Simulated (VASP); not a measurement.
Set up this calculation in VASP 6.6.1, as the native input.

```yaml
Task: single point
Functional: PBEsol
Potentials_or_basis: VASP PAW PBE potentials, release 64 (Ti_sv, Al)
Cutoff: 520 eV
k_mesh: 18 × 18 × 18
Occupations: gaussian, width 0.15 eV
Spin: no spin polarisation
Dipole_correction: no
Further_INCAR_settings: ALGO = Fast; EDIFF = 1e-06; NBANDS = 18
```

The structure of TiAl3 lies in POSCAR:

```
TiAl3
1.0
   -1.9077740733      1.8314631104      4.2769968076
    1.9077740733     -1.8314631104      4.2769968076
    1.9077740733      1.8314631104     -4.2769968076
Ti Al
1 3
Direct
    0.0000000000      0.0000000000      0.0000000000
    0.5000000000      0.5000000000      0.0000000000
    0.7500000000      0.2500000000      0.5000000000
    0.2500000000      0.7500000000      0.5000000000
```

This cell differs from its parent crystal: strain -0.0400 x Voigt [0, 1, 0, 0, 0, 0].

One way to write it, as run:

INCAR

```
PREC = Accurate
ENCUT = 520
EDIFF = 1E-6
ISMEAR = 0
SIGMA = 0.15
LREAL = F
LASPH = T
NELM = 80
ALGO = Fast
ISIF = 2
LWAVE = F
LCHARG = T
GGA = PS
LELF = T
LVHAR = T
NBANDS = 18
```

KPOINTS

```
Automatic mesh
0
Gamma
  18 18 18
```

Potentials or basis: VASP PAW PBE potentials, release 64 (Ti_sv, Al).

The run is started by

```console
$ cat potpaw_PBE.64/Ti_sv/POTCAR potpaw_PBE.64/Al/POTCAR > POTCAR
$ mpirun -np 1 vasp_std > vasp.out
```

Results of the run:

```
Pressure               : 5.2 GPa
Largest force          : 0.027 eV/Å
Band gap on the k mesh : zero (an odd number of electrons rules out a gap without spin polarisation)
```

Caveat: the cell differs from its parent crystal (strain -0.0400 x Voigt [0, 1, 0, 0, 0, 0]); the stress differs along the axes, from 2 to 9 GPa; the PAW data sets were made with another functional, which shifts forces and pressure a little.

Run time: 32 min on 1 thread of Intel(R) Xeon(R) 6975P-C (Granite Rapids) (shared host), peak memory 0.95 GiB.
